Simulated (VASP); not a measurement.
Gd: relaxation of cell and atoms with LDA

Gd:

```xyz
1
Lattice="-2.0250 2.0250 2.0250 2.0250 -2.0250 2.0250 2.0250 2.0250 -2.0250" Properties=species:S:1:pos:R:3 pbc="T T T"
Gd    0.0000    0.0000    0.0000
```

This isn't the form of Gd at room conditions, which is hcp.

| Item | Value |
| --- | --- |
| Program | VASP 6.6.1 |
| Task | relaxation of cell and atoms |
| Functional | LDA |
| Potentials or basis | VASP PAW PBE potentials, release 64 (Gd) |
| Cutoff | 600 eV |
| k mesh | 7 × 7 × 7 |
| Occupations | fermi-dirac, width 0.05 eV |
| Spin | collinear spin, ferromagnetic start |
| Starting moments | [7.0] μB |
| Dipole correction | no |
| Further INCAR settings | ALGO = Normal; EDIFF = 1e-07; IBRION = 2; EDIFFG = -0.02; NSW = 50; ISIF = 3 |

```json
{
  "Relaxed volume": "29.06 Å³/atom",
  "Relaxed cell": "a = 3.355 Å, b = 3.355 Å, c = 3.355 Å, α = 109.47°, β = 109.47°, γ = 109.47°",
  "Space group after relaxing (to 0.1 Å)": "Im-3m (No. 229)",
  "Energy gained by relaxing": "61.3 meV/atom",
  "Ionic steps": "3",
  "Pressure after relaxing": "0.1 GPa",
  "Net moment": "7.45 μB per cell",
  "Site moments": "Gd +6.95 μB",
  "Valence electrons inside the program's atomic spheres": "Gd 15.27"
}
```

Step by step:
| step | energy change (eV) | largest force (eV/Å) | pressure (GPa) | volume (Å³) |
| --- | --- | --- | --- | --- |
| 1 | 0.0000 | 0.0000 | -4.14 | 33.22 |
| 2 | -0.0611 | 0.0000 | -0.30 | 29.26 |
| 3 | -0.0613 | 0.0000 | 0.06 | 29.06 |

Final structure:
```
Gd
1.0
    -1.93684    1.93684    1.93684
     1.93684   -1.93684    1.93684
     1.93684    1.93684   -1.93684
Gd
1
Direct
  0.00000 0.00000 0.00000
```

Levels at points of the mesh, in eV from the Fermi level:
Spin up:
```tsv
k point	band 9	band 10	band 11	band 12	band 13	band 14	band 15	band 16	band 17
(0.00, 0.00, 0.00)	-4.24	-4.24	-4.24	-4.19	1.38	1.38	1.38	3.92	3.92
```
Spin down:
```tsv
k point	band 3	band 4	band 5	band 6	band 7	band 8
(0.00, 0.00, 0.00)	-19.46	-19.46	-4.41	0.29	0.29	0.29
```

Wall time 2.8 min on 1 thread of Intel Xeon 8481C, on a shared host, peak memory 0.18 GiB.

Caveat: the PAW data sets were made with another functional, which shifts forces and pressure a little; spin-orbit coupling is left out, which moves the levels of the heavy elements; semilocal functionals describe open f shells poorly, which spoils levels, moments and volumes. Zero-point motion and thermal expansion aren't in these numbers.
